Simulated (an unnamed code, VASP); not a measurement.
**Two plane-wave programs on MgS**

```
Mg S
1.0
     4.03462    0.00000    0.00000
    -2.01731    3.49409    0.00000
     0.00000    0.00000    6.43229
Mg S
2 2
Cartesian
  2.0173 1.1647 3.1888
  0.0000 2.3294 6.4050
  0.0000 2.3294 2.4394
  2.0173 1.1647 5.6556
```

Alike in both runs: task single point; functional LDA; k mesh 6 × 6 × 2; occupations gaussian, width 0.1 eV; no spin polarisation; Hubbard terms S p U = 2.7 eV.

|  | VASP | unnamed code |
| --- | --- | --- |
| version | VASP 6.6.1 | unnamed code |
| potentials or method | VASP PAW LDA potentials, release 64 (Mg, S) | scalar-relativistic, plane waves, PAW |
| plane-wave cutoff (eV) | 600 | 420 |
| valence electrons in the cell | 16 | 32 |

VASP gave:

- gap on the k mesh at the Fermi level (eV): 3.08
- least direct gap on the mesh (eV): 3.08
- pressure (GPa): -2.0
- traceless stress, the component that is largest in VASP (GPa): -0.14
- rms of the force components (eV/Å): 0.031

Q: Estimate the unnamed code's values.

A: gap on the k mesh at the Fermi level (eV): 4.14; least direct gap on the mesh (eV): 4.14; pressure (GPa): -3.3; traceless stress, the component that is largest in VASP (GPa): -0.12; rms of the force components (eV/Å): 0.027.

LDA's correlation is that of Perdew and Zunger in VASP and of Perdew and Wang (1992) in the unnamed code. The programs project onto different local orbitals, so the same U acts differently, and such runs can settle in different states. Atom by atom the forces differ by 0.005 eV/Å (rms over components). VASP's potentials hold 16 valence electrons a cell and the unnamed code's 32, so a difference there can come from the potentials and not from the codes.

The k mesh is coarse, so the values compare programs but aren't converged.

How long it took:

|  | VASP | unnamed code |
| --- | --- | --- |
| wall time | not given | 5.7 s |
| run on | 1 core | 1 thread |
| processor | Intel Xeon 8259CL | not recorded |
| launch command | `mpirun -np 1 vasp_std > vasp.out` | `dft run input.yaml --threads 1 --pin off --max-ram 1331MiB --backend cpu --events-out ev --progress --plain --runs-dir out` |

Each time is that of a single run on a shared host, so it is rough. A run may also have computed things that aren't shown. The unnamed code was a development build. These times show the scale of the cost.
